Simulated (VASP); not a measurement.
# BP (F-43m) in VASP: further runs

BP is run at these levels: PBE; tasks: single point.

Everything below comes from runs of VASP 6.6.1. Logs are shortened: lines on timing, memory, paths and dates and some standing lists are left out, and cuts for length are marked.

## 1. The cell of the first run

It takes space group F-43m (No. 216, cubic). Conventional cell: a = 4.537 Å, b = 4.537 Å, c = 4.537 Å, α = 90.00°, β = 90.00°, γ = 90.00°. B (site symmetry -43m) has 4 P at 1.96 Å within 2.6 Å. Within 2.6 Å of P (site symmetry -43m) lie 4 B at 1.96 Å.

## 2. Single point, PBE

INCAR

```
ALGO = Normal ; EDIFF = 1E-7
ENCUT = 520 ; GGA = PE
ISIF = 2 ; ISMEAR = 0
LASPH = True ; LCHARG = True
LELF = True ; LREAL = False
LVHAR = True ; LWAVE = False
NBANDS = 11 ; NELM = 100
PREC = Accurate ; SIGMA = 0.01
```

KPOINTS

```
k-points
0
Gamma
  8 8 8
```

POSCAR

```
BP
1.0
    0.0000000000      2.2683156724      2.2683156724
    2.2683156724      0.0000000000      2.2683156724
    2.2683156724      2.2683156724      0.0000000000
B P
1 1
Direct
    0.0000000000      0.0000000000      0.0000000000
    0.2500000000      0.2500000000      0.2500000000
```

Potentials or basis: VASP PAW PBE potentials, release 64 (B, P).

The run is started by

```sh
cat potpaw_PBE.64/B/POTCAR potpaw_PBE.64/P/POTCAR > POTCAR
mpirun -np 1 vasp_std > vasp.out
```

OUTCAR:

```text
EDIFF = 1E-7
   ENCUT = 520
   GGA = PE
   ISIF = 2
   ISMEAR = 0
   LASPH = True
   LREAL = False
   NELM = 100
   PREC = Accurate

 ion  position               nearest neighbor table
   1  0.000  0.000  0.000-   2 1.96   2 1.96   2 1.96   2 1.96
   2  0.250  0.250  0.250-   1 1.96   1 1.96   1 1.96   1 1.96

  LATTYP: Found a face centered cubic cell.
 ALAT       =     4.5366313448

  Lattice vectors:

 A1 = (   0.0000000000,   2.2683156724,   2.2683156724)
 A2 = (   2.2683156724,   0.0000000000,   2.2683156724)
 A3 = (   2.2683156724,   2.2683156724,   0.0000000000)

Analysis of symmetry for initial positions (statically):
=====================================================================
 Subroutine PRICEL returns:
 Original cell was already a primitive cell.

 Routine SETGRP: Setting up the symmetry group for a
 face centered cubic supercell.

 Subroutine GETGRP returns: Found 24 space group operations
 (whereof 24 operations were pure point group operations)
 out of a pool of 48 trial point group operations.

The static configuration has the point symmetry T_d .

Analysis of symmetry for dynamics (positions and initial velocities):
=====================================================================
 Subroutine PRICEL returns:
 Original cell was already a primitive cell.

 Routine SETGRP: Setting up the symmetry group for a
 face centered cubic supercell.

 Subroutine GETGRP returns: Found 24 space group operations
 (whereof 24 operations were pure point group operations)
 out of a pool of 48 trial point group operations.

The dynamic configuration has the point symmetry T_d .

 Subroutine INISYM returns: Found 24 space group operations
 (whereof 24 operations are pure point group operations),
 and found     1 'primitive' translations

----------------------------------------------------------------------------------------

                                     Primitive cell

  volume of cell :      23.3421

  direct lattice vectors                    reciprocal lattice vectors
     0.000000000  2.268315672  2.268315672    -0.220427873  0.220427873  0.220427873
     2.268315672  0.000000000  2.268315672     0.220427873 -0.220427873  0.220427873
     2.268315672  2.268315672  0.000000000     0.220427873  0.220427873 -0.220427873

  length of vectors
     3.207882788  3.207882788  3.207882788     0.381792276  0.381792276  0.381792276

  position of ions in fractional coordinates (direct lattice)
     0.000000000  0.000000000  0.000000000
     0.250000000  0.250000000  0.250000000

  ion indices of the primitive-cell ions
   primitive index   ion index
                 1           1
                 2           2

----------------------------------------------------------------------------------------

 KPOINTS: k-points

Automatic generation of k-mesh.
 Grid dimensions read from file:
 generate k-points for:    8    8    8

 Generating k-lattice:

  Cartesian coordinates                     Fractional coordinates (reciprocal lattice)
    -0.027553484  0.027553484  0.027553484     0.125000000  0.000000000  0.000000000
     0.027553484 -0.027553484  0.027553484     0.000000000  0.125000000  0.000000000
     0.027553484  0.027553484 -0.027553484     0.000000000  0.000000000  0.125000000

  Length of vectors
     0.047724035  0.047724035  0.047724035

  Shift w.r.t. Gamma in fractional coordinates (k-lattice)
     0.000000000  0.000000000  0.000000000

 Subroutine IBZKPT returns following result:
 ===========================================

 Found     29 irreducible k-points:

 Following reciprocal coordinates:
            Coordinates               Weight
  0.000000  0.000000  0.000000      1.000000
  0.125000  0.000000  0.000000      8.000000
  0.250000  0.000000  0.000000      8.000000
  0.375000  0.000000  0.000000      8.000000
  0.500000  0.000000  0.000000      4.000000
  0.125000  0.125000  0.000000      6.000000
[... 16 lines left out ...]
  0.500000  0.250000  0.125000     48.000000
 -0.375000  0.250000  0.125000     24.000000
 [... further k-points ...]
   k-points           NKPTS =     29   k-points in BZ     NKDIM =     29   number of bands    NBANDS=     11
   number of dos      NEDOS =    301   number of ions     NIONS =      2
   total plane-waves  NPLWV =  13824
   dimension x,y,z NGX =    24 NGY =   24 NGZ =   24
   dimension x,y,z NGXF=    48 NGYF=   48 NGZF=   48
   ions per type =               1   1
   NGX,Y,Z   is equivalent  to a cutoff of  12.44, 12.44, 12.44 a.u.
   NGXF,Y,Z  is equivalent  to a cutoff of  24.88, 24.88, 24.88 a.u.
 SYSTEM =  unknown system
   PREC   = accura    normal or accurate (medium, high low for compatibility)
   ISTART =      0    job   : 0-new  1-cont  2-samecut
   ICHARG =      2    charge: 1-file 2-atom 10-const
   ISPIN  =      1    spin polarized calculation?
   LNONCOLLINEAR =      F non collinear calculations
   LSORBIT =      F    spin-orbit coupling
   LASPH  =      T    aspherical Exc in radial PAW
   ENCUT  =  520.0 eV  38.22 Ry    6.18 a.u.   5.96  5.96  5.96*2*pi/ulx,y,z
   NELM   =    100;   NELMIN=  2; NELMDL= -5     # of ELM steps
   EDIFF  = 0.1E-06   stopping-criterion for ELM
   LREAL  =      F    real-space projection
   EDIFFG = 0.1E-05   stopping-criterion for IOM
   NSW    =      0    number of steps for IOM
   IBRION =     -1    ionic relax: 0-MD 1-quasi-New 2-CG
   NFREE  =      0    steps in history (QN), initial steepest desc. (CG)
   ISIF   =      2    stress and relaxation
   ISYM   =      2    0-nonsym 1-usesym 2-fastsym
   POTIM  = 0.5000    time-step for ionic-motion
   TEBEG  =    0.0;   TEEND  =   0.0 temperature during run
   PSTRESS=    0.0 pullay stress
   NELECT =       8.0000    total number of electrons
   NUPDOWN=      -1.0000    fix difference up-down
   EMIN   =  10.00;   EMAX   =-10.00  energy-range for DOS
   EFERMI =   0.00;   METHOD = LEGACY
   ISMEAR =     0;   SIGMA  =   0.01  broadening in eV -4-tet -1-fermi 0-gaus
   EFERMI_NEDOS =   21; number of points for ismear=-14 and -15
   IALGO  =     38    algorithm
   IMIX   =      4    mixing-type and parameters
     AMIX     =   0.40;   BMIX     =  1.00
     AMIX_MAG =   1.60;   BMIX_MAG =  1.00
  volume/ion in A,a.u.               =      11.67        78.76
  Fermi-wavevector in a.u.,A,eV,Ry     =   1.145666  2.164995 17.858333  1.312550
  Thomas-Fermi vector in A             =   2.282353
   LORBIT       =      0    0 simple, 1 ext, 2 COOP (PROOUT), +10 PAW based schemes
   GGA     = PE    functional components
   LHFCALC =     F    Hartree Fock is set to
   AEXX    =    0.0000 exact exchange contribution
   IVDW    =     0    specifies the selected vdW correction
   LEPSILON=     F    determine dielectric tensor
   LRPA    =     F    only Hartree local field effects (RPA)
 non-spin polarized calculation
 Gauss-broadening in eV      SIGMA  =   0.01
  energy-cutoff  :      520.00
  volume of cell :       23.34
 maximum number of plane-waves:       638
   NGX = 11   NGY = 11   NGZ = 11

 number of electron       8.0000000 magnetization

 Free energy of the ion-electron system (eV)
  ---------------------------------------------------
  ext. energy  EPLUGINS =         0.00000000
  ---------------------------------------------------
  free energy    TOTEN  =       -12.92845987 eV

  energy without entropy =      -12.92845987  energy(sigma->0) =      -12.92845987

 E-fermi :   7.5849     XC(G=0): -10.9107

 val. band max:        7.4444423929   @ k =   0.0000   0.0000   0.0000
 cond. band min:       8.7123868447   @ k =   0.3750   0.3750   0.0000
 fundamental gap:      1.2679444518
 Fermi energy:         7.5849109483

 k-point     1 :       0.0000    0.0000    0.0000
  band No.  band energies     occupation
      1      -8.0244      2.00000
      2       7.4444      2.00000
      3       7.4444      2.00000
      4       7.4444      2.00000
      5      10.8461      0.00000
      6      10.8461      0.00000
      7      10.8461      0.00000
      8      14.8325      0.00000
      9      18.9632      0.00000
     10      19.5751      0.00000
     11      19.5751      0.00000

 k-point     2 :       0.1250    0.0000    0.0000
  band No.  band energies     occupation
      1      -7.7431      2.00000
      2       5.5887      2.00000
      3       7.0158      2.00000
      4       7.0158      2.00000
      5      11.3820      0.00000
      6      11.4386      0.00000
      7      11.4386      0.00000
      8      15.6183      0.00000
      9      18.6671      0.00000
     10      18.6671      0.00000
     11      19.7983      0.00000

 k-point     3 :       0.2500    0.0000    0.0000
  band No.  band energies     occupation
      1      -6.9180      2.00000
      2       2.5953      2.00000
      3       6.3264      2.00000
      4       6.3264      2.00000
      5      11.4508      0.00000
      6      12.2092      0.00000
      7      12.2092      0.00000
      8      17.0627      0.00000
      9      18.4095      0.00000
     10      18.4095      0.00000
     11      20.4959      0.00000

 k-point     4 :       0.3750    0.0000    0.0000
  band No.  band energies     occupation
      1      -5.6552      2.00000
      2      -0.1317      2.00000
      3       5.8491      2.00000
      4       5.8491      2.00000
      5      11.2996      0.00000
      6      12.2649      0.00000
      7      12.2649      0.00000
      8      17.6123      0.00000
      9      20.0713      0.00000
     10      20.0713      0.00000
     11      21.2809      0.00000
[... 239 lines left out ...]
 k-point    22 :       0.3750    0.2500    0.1250
  band No.  band energies     occupation
      1      -6.1941      2.00000
      2       2.5088      2.00000
      3       3.6463      2.00000
      4       5.4653      2.00000
      5      10.9059      0.00000
      6      13.4523      0.00000
      7      13.6588      0.00000
      8      14.9719      0.00000
      9      19.0454      0.00000
     10      21.3444      0.00000
     11      23.0709      0.00000

 k-point    23 :       0.5000    0.2500    0.1250
  band No.  band energies     occupation
      1      -4.9624      2.00000
      2       0.3406      2.00000
      3       2.9940      2.00000
      4       4.6949      2.00000
      5      11.5508      0.00000
      6      12.9196      0.00000
      7      14.7741      0.00000
      8      15.7882      0.00000
      9      19.8701      0.00000
     10      20.8571      0.00000
     11      24.5264      0.00000

 k-point    24 :      -0.3750    0.2500    0.1250
  band No.  band energies     occupation
      1      -4.0381      2.00000
      2      -1.0097      2.00000
      3       2.9146      2.00000
      4       4.3258      2.00000
      5      11.6364      0.00000
      6      12.6460      0.00000
      7      15.7592      0.00000
      8      17.2398      0.00000
      9      17.9029      0.00000
     10      21.8704      0.00000
     11      24.3034      0.00000

 [... further k-points ...]

------------------------ aborting loop because EDIFF is reached ----------------------------------------

  FORCE on cell =-STRESS in cart. coord.  units (eV):
  Direction    XX          YY          ZZ          XY          YZ          ZX
  --------------------------------------------------------------------------------------
  -------------------------------------------------------------------------------------
  Total        0.1551948      0.1551948      0.1551948      0.0000000     -0.0000000      0.0000000
  in kB       10.6523948     10.6523948     10.6523948      0.0000000     -0.0000000      0.0000000
  external PRESSURE =      10.6523948 kB  Pullay stress =       0.0000000 kB

 VOLUME and BASIS-vectors are now :
 -----------------------------------------------------------------------------
  energy-cutoff  :      520.00
  volume of cell :       23.34
      direct lattice vectors                 reciprocal lattice vectors
     0.000000000  2.268315672  2.268315672    -0.220427873  0.220427873  0.220427873
     2.268315672  0.000000000  2.268315672     0.220427873 -0.220427873  0.220427873
     2.268315672  2.268315672  0.000000000     0.220427873  0.220427873 -0.220427873

 POSITION                                       TOTAL-FORCE (eV/Angst)
 -----------------------------------------------------------------------------------
      0.00000      0.00000      0.00000        -0.000000     -0.000000      0.000000
      1.13416      1.13416      1.13416         0.000000      0.000000     -0.000000
 -----------------------------------------------------------------------------------
    total drift:                                0.000000      0.000000      0.000000

  FREE ENERGIE OF THE ION-ELECTRON SYSTEM (eV)
  ---------------------------------------------------
  free  energy   TOTEN  =       -12.9284598704 eV

  energy  without entropy=      -12.9284598704  energy(sigma->0) =      -12.92845987
```

Run time: 6.7 s. Hardware: 1 thread of Intel Xeon Platinum 8488C (Sapphire Rapids), shared host; peak memory 0.13 GiB.

What came out:

```
Free energy            : -12.9285 eV
Pressure               : 1.1 GPa
Band gap on the k mesh : 1.27 eV, indirect (least direct gap 3.40 eV)
```

## 3. Single point, PBE

INCAR

```
SYSTEM = BP
PREC     = Accurate       ! precision mode
ENCUT    = 520            ! plane-wave cutoff, eV
EDIFF    = 1E-7           ! SCF threshold, eV
ISMEAR   = 0              ! smearing method
SIGMA    = 0.01           ! smearing width, eV
LREAL    = .False.        ! projectors in reciprocal space
LASPH    = .True.         ! aspherical terms in the spheres
NELM     = 80             ! most SCF steps
ALGO     = Normal         ! electronic algorithm
ISIF     = 2              ! what is computed and relaxed
LWAVE    = .False.        ! write WAVECAR
LCHARG   = .False.        ! write CHGCAR
GGA      = PE             ! functional
NBANDS   = 11             ! bands
```

KPOINTS

```
Automatic mesh
0
Gamma
  10 10 10
  0 0 0
```

POSCAR is that of step 2.

Potentials or basis: VASP PAW PBE potentials, release 64 (B, P).

The run is started by

```sh
cat potpaw_PBE.64/B/POTCAR potpaw_PBE.64/P/POTCAR > POTCAR
mpirun -np 1 vasp_std > vasp.out
```

Wall time 7.8 s (1 thread of Intel Xeon Platinum 8488C (Sapphire Rapids), shared host); peak memory 0.13 GiB.

Results (log left out):

```
Free energy            : -12.9303 eV
Pressure               : 1.0 GPa
Band gap on the k mesh : 1.24 eV, indirect (least direct gap 3.40 eV)
```

Levels at points of the mesh, in eV from the valence-band top:
| k point | band 2 | band 3 | band 4 | band 5 | band 6 | band 7 |
| --- | --- | --- | --- | --- | --- | --- |
| (0.00, 0.00, 0.00) | 0.00 | 0.00 | 0.00 | 3.40 | 3.40 | 3.40 |
| (0.50, 0.00, 0.00) | -9.04 | -1.76 | -1.76 | 3.79 | 4.71 | 4.71 |
| (0.50, 0.50, 0.00) | -8.59 | -4.12 | -4.12 | 1.33 | 1.66 | 12.13 |

A k mesh can miss the band edges. As with any semilocal functional, this PBE gap is likely too small.
